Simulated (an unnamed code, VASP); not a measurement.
## Li2HgI4 in VASP and in the unnamed code

The input INCAR:

```
PREC = Accurate ; ENCUT = 600
EDIFF = 1E-6 ; ISMEAR = 0
SIGMA = 0.15 ; LREAL = False
LASPH = True ; NELM = 80
ALGO = Normal ; ISIF = 3
LWAVE = False ; LCHARG = False
GGA = PE ; IBRION = 2
NSW = 36 ; EDIFFG = -0.08
```

The input KPOINTS:

```
regular mesh
0
Gamma
  3 3 2
```

The input POSCAR:

```
Li2HgI4
1.0
    5.7189673500      0.0000000000      0.0000000000
   -2.8594836700      4.9527710100      0.0000000000
    0.0000000000      0.0000000000      9.2883920500
Li Hg I
2 1 4
Direct
    0.3333333300      0.6666666700      0.0000000000
    0.6666666700      0.3333333300      0.0000000000
    0.0000000000      0.0000000000      0.5000000000
    0.3333333300      0.6666666700      0.3572342600
    0.3333333300      0.6666666700      0.6427657400
    0.6666666700      0.3333333300      0.6427657400
    0.6666666700      0.3333333300      0.3572342600
```

Input for the unnamed code:

```yaml
crystal:
  lattice:
    - [5.71896735, 0.0, 0.0]
    - [-2.85948367, 4.95277101, 0.0]
    - [0.0, 0.0, 9.28839205]
  atoms:
    - { symbol: Li, position: [0.33333333, 0.66666667, 0.0] }
    - { symbol: Li, position: [0.66666667, 0.33333333, 0.0] }
    - { symbol: Hg, position: [0.0, 0.0, 0.5] }
    - { symbol: I, position: [0.33333333, 0.66666667, 0.35723426] }
    - { symbol: I, position: [0.33333333, 0.66666667, 0.64276574] }
    - { symbol: I, position: [0.66666667, 0.33333333, 0.64276574] }
    - { symbol: I, position: [0.66666667, 0.33333333, 0.35723426] }
basis:
  ecutwfc: 420
kpoints:
  mp_grid: { grid: [3, 3, 2] }
hamiltonian:
  xc: pbe
scf:
  occupations: { method: gaussian, width: 0.15 }
  lower_state_search: "off"
output:
  forces: true
  stress: true
  eigenvalues: true
relax:
  adjacent_minimum: "off"
  f_tol: 0.08
  max_steps: 16
  cell: { stress_tol: 0.8 }
```

Alike in both runs: task relaxation of cell and atoms; functional PBE; k mesh 3 × 3 × 2; occupations gaussian, width 0.15 eV; no spin polarisation.

|  | VASP | unnamed code |
| --- | --- | --- |
| version | VASP 6.6.1 | unnamed code |
| potentials or method | VASP PAW PBE potentials, release 64 (Li_sv, Hg, I), cutoff 600 eV | scalar-relativistic, plane waves, PAW |
| valence electrons in the cell | 46 | 94 |

VASP gave:

```
gap on the k mesh at the Fermi level, each at its own relaxed structure (eV) : none
relaxed volume (Å³/atom)                                                     : 47.66
relaxed cell length with the largest relative difference (Å)                 : 9.358
```

Q: Estimate the unnamed code's values.

A: gap on the k mesh at the Fermi level, each at its own relaxed structure (eV): none; relaxed volume (Å³/atom): 46.28; relaxed cell length with the largest relative difference (Å): 9.092.

A gap of «none» marks a metal or a gap that the smearing closes. VASP's potentials hold 46 valence electrons a cell and the unnamed code's 94, so a difference there can come from the potentials and not from the codes.

The k mesh is coarse, so the values compare programs but aren't converged. Neither program's run includes spin-orbit coupling. Noted on VASP's run: the cutoff is short for stress, so the pressure is rough; the volume moved by over 15 %.

How long it took:

- unnamed code: 26 s of wall time on 1 thread of an AMD EPYC 9R45 (Zen 5), started by `dft run input.yaml --threads 1 --pin off --max-ram 2560MiB --backend cpu --events-out ev --progress --plain --runs-dir out`.

Each run was timed once on a shared host, so it is rough. The unnamed code's time covers its whole relaxation, of 8 steps. The unnamed code was a development build.
